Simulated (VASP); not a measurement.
# As2Pb3 (an interface model) in VASP: further runs, part 2 of 2

VASP 6.6.1. The steps go on from the part before.

**3. Single point, PBE+D3(BJ)**

File INCAR:

```
SYSTEM = As2Pb3
PREC = Accurate
ENCUT = 400
EDIFF = 1E-6
ISMEAR = 1
SIGMA = 0.1
LREAL = .False.
LASPH = .True.
NELM = 120
ALGO = Normal
ISIF = 2
LWAVE = .False.
LCHARG = .False.
LDIPOL = .True.
IDIPOL = 3
DIPOL = 0.5 0.5 0.514
GGA = PE
IVDW = 12
NBANDS = 34
GGA_COMPAT = .False.
NELMDL = -8
```

File KPOINTS:

```
Automatic mesh
0
Gamma
  12 12 1
  0 0 0
```

File POSCAR:

```
As2Pb3
1.0
    3.5708955074      0.0000000000      0.0000000000
   -1.7854477537      3.0924862237      0.0000000000
    0.0000000000      0.0000000000     24.0261925756
Pb As
3 2
Direct
    0.0000000000      0.0000000000      0.2913487011
    0.6666666667      0.3333333333      0.4024690198
    0.3333333333      0.6666666667      0.5195631251
    0.3333333333      0.6666666667      0.6501321877
    1.0000000000      0.0000000000      0.7081818309
```

Potentials or basis: VASP PAW PBE potentials, release 64 (Pb_d, As).

Launch:

```console
$ cat potpaw_PBE.64/Pb_d/POTCAR potpaw_PBE.64/As/POTCAR > POTCAR
$ mpirun -np 1 vasp_std > vasp.out
```

OUTCAR:

```text
SYSTEM = As2Pb3
   PREC = Accurate
   ENCUT = 400
   EDIFF = 1E-6
   ISMEAR = 1
   LREAL = .False.
   LASPH = .True.
   NELM = 120
   ISIF = 2
   GGA = PE
   IVDW = 12
   NELMDL = -8
 IVDW          = 12

 ion  position               nearest neighbor table
   1  0.000  0.000  0.291-   2 3.37   2 3.37   2 3.37
   2  0.667  0.333  0.402-   1 3.37   1 3.37   1 3.37   3 3.49   3 3.49   3 3.49
   3  0.333  0.667  0.520-   4 3.14   2 3.49   2 3.49   2 3.49
   4  0.333  0.667  0.650-   5 2.49   5 2.49   5 2.49   3 3.14
   5  0.000  0.000  0.708-   4 2.49   4 2.49   4 2.49

  LATTYP: Found a hexagonal cell.
 ALAT       =     3.5708955074
 C/A-ratio  =     6.7283381790

  Lattice vectors:

 A1 = (   3.5708955074,   0.0000000000,   0.0000000000)
 A2 = (  -1.7854477537,   3.0924862237,   0.0000000000)
 A3 = (   0.0000000000,   0.0000000000,  24.0261925756)

Analysis of symmetry for initial positions (statically):
=====================================================================
 Subroutine PRICEL returns:
 Original cell was already a primitive cell.

 Routine SETGRP: Setting up the symmetry group for a
 hexagonal supercell.

 Subroutine GETGRP returns: Found  6 space group operations
 (whereof  6 operations were pure point group operations)
 out of a pool of 24 trial point group operations.

The static configuration has the point symmetry C_3v.

Analysis of symmetry for dynamics (positions and initial velocities):
=====================================================================
 Subroutine PRICEL returns:
 Original cell was already a primitive cell.

 Routine SETGRP: Setting up the symmetry group for a
 hexagonal supercell.

 Subroutine GETGRP returns: Found  6 space group operations
 (whereof  6 operations were pure point group operations)
 out of a pool of 24 trial point group operations.

The dynamic configuration has the point symmetry C_3v.

 Subroutine INISYM returns: Found  6 space group operations
 (whereof  6 operations are pure point group operations),
 and found     1 'primitive' translations

[... 123 lines left out ...]
   LEPSILON=     F    determine dielectric tensor
   LRPA    =     F    only Hartree local field effects (RPA)
 non-spin polarized calculation
 Methfessel and Paxton  Order N= 1 SIGMA  =   0.10
  energy-cutoff  :      400.00
  volume of cell :      265.32
 maximum number of plane-waves:      4852
 NGX is ok and might be reduce to    24
   NGX = 11   NGY = 11   NGZ = 79

 dipolmoment           0.000000      0.000000     -0.002934 electrons x Angstroem

 number of electron      51.9999991 magnetization

 dipolmoment           0.000000      0.000000      0.017209 electrons x Angstroem

 Free energy of the ion-electron system (eV)
  ---------------------------------------------------
  ext. energy  EPLUGINS =         0.00000000
  ---------------------------------------------------
  free energy    TOTEN  =       -19.67486556 eV

  energy without entropy =      -19.67193047  energy(sigma->0) =      -19.67388719

 E-fermi :   1.4620     XC(G=0):  -5.8012

 val. band max:        1.4490177631   @ k =   0.4167   0.1667   0.0000
 cond. band min:       1.4635473238   @ k =   0.4167   0.0000   0.0000
 fundamental gap:      0.0145295607
 Fermi energy:         1.4620185904

 k-point     1 :       0.0000    0.0000    0.0000
  band No.  band energies     occupation
      1     -15.5907      2.00000
      2     -15.5229      2.00000
      3     -15.5094      2.00000
      4     -15.5094      2.00000
      5     -15.4838      2.00000
      6     -15.4838      2.00000
[... 692 lines left out ...]
     33       4.5610      0.00000
     34       4.8230      0.00000

------------------------ aborting loop because EDIFF is reached ----------------------------------------

 vacuum level on the upper side and lower side of the slab       (xc-potential included)        -0.004        -0.192

 Edisp (eV)   -1.57081

 E8    (eV) :    -0.7687

  FORCE on cell =-STRESS in cart. coord.  units (eV):
  Direction    XX          YY          ZZ          XY          YZ          ZX
  --------------------------------------------------------------------------------------
  -------------------------------------------------------------------------------------
  Total      -0.95802    -0.95802    -0.00968     0.00000    -0.00000     0.00000
  in kB      -5.78514    -5.78514    -0.05848     0.00000    -0.00000     0.00000
  external pressure =       -3.88 kB  Pullay stress =        0.00 kB

 VOLUME and BASIS-vectors are now :
 -----------------------------------------------------------------------------
  energy-cutoff  :      400.00
  volume of cell :      265.32
      direct lattice vectors                 reciprocal lattice vectors
     3.570895507  0.000000000  0.000000000     0.280041798  0.161682208  0.000000000
    -1.785447754  3.092486224  0.000000000     0.000000000  0.323364415  0.000000000
     0.000000000  0.000000000 24.026192576     0.000000000  0.000000000  0.041621243

 POSITION                                       TOTAL-FORCE (eV/Angst)
 -----------------------------------------------------------------------------------
      0.00000      0.00000      7.00000        -0.000000     -0.000000      0.001442
      1.78545      1.03083      9.66980         0.000000      0.000000      0.006540
     -0.00000      2.06166     12.48312        -0.000000     -0.000000     -0.007481
     -0.00000      2.06166     15.62020        -0.000000      0.000000     -0.069530
      0.00000      0.00000     17.01491         0.000000     -0.000000      0.069029
 -----------------------------------------------------------------------------------
    total drift:                                0.000000      0.000000      0.001082

  FREE ENERGIE OF THE ION-ELECTRON SYSTEM (eV)
  ---------------------------------------------------
  free  energy   TOTEN  =       -21.2456755580 eV

  energy  without entropy=      -21.2427404696  energy(sigma->0) =      -21.24469720

 vacuum level on the upper side and lower side of the slab         5.409         5.096
```

stdout:

```text
POSCAR found type information on POSCAR PbAs
 POSCAR found :  2 types and       5 ions
 scaLAPACK will be used
 LDA part: xc-table for (Slater+PW92), standard interpolation
 POSCAR, INCAR and KPOINTS ok, starting setup
 FFT: planning ... GRIDC
 FFT: planning ... GRID_SOFT
 FFT: planning ... GRID
 WAVECAR not read
 entering main loop
```

Wall time 4.4 min (1 thread of Intel Xeon 8259CL, shared host); peak memory 0.31 GiB.

What came out:

- Free energy: -21.2457 eV
- Largest force: 0.070 eV/Å
- Band gap on the k mesh: zero (bands 26 and 27 overlap by 2.55 eV)
- Dispersion energy per atom: -0.314 eV

Forces on the atoms (eV/Å):
```
Pb   0.000  0.000  0.001
Pb   0.000  0.000  0.007
Pb   0.000  0.000 -0.007
As   0.000  0.000 -0.070
As   0.000  0.000  0.069
```

Caveat: spin-orbit coupling is left out, which moves the levels of the heavy elements.

The gap in the log of VASP goes by the Fermi energy; the results here count the filled bands.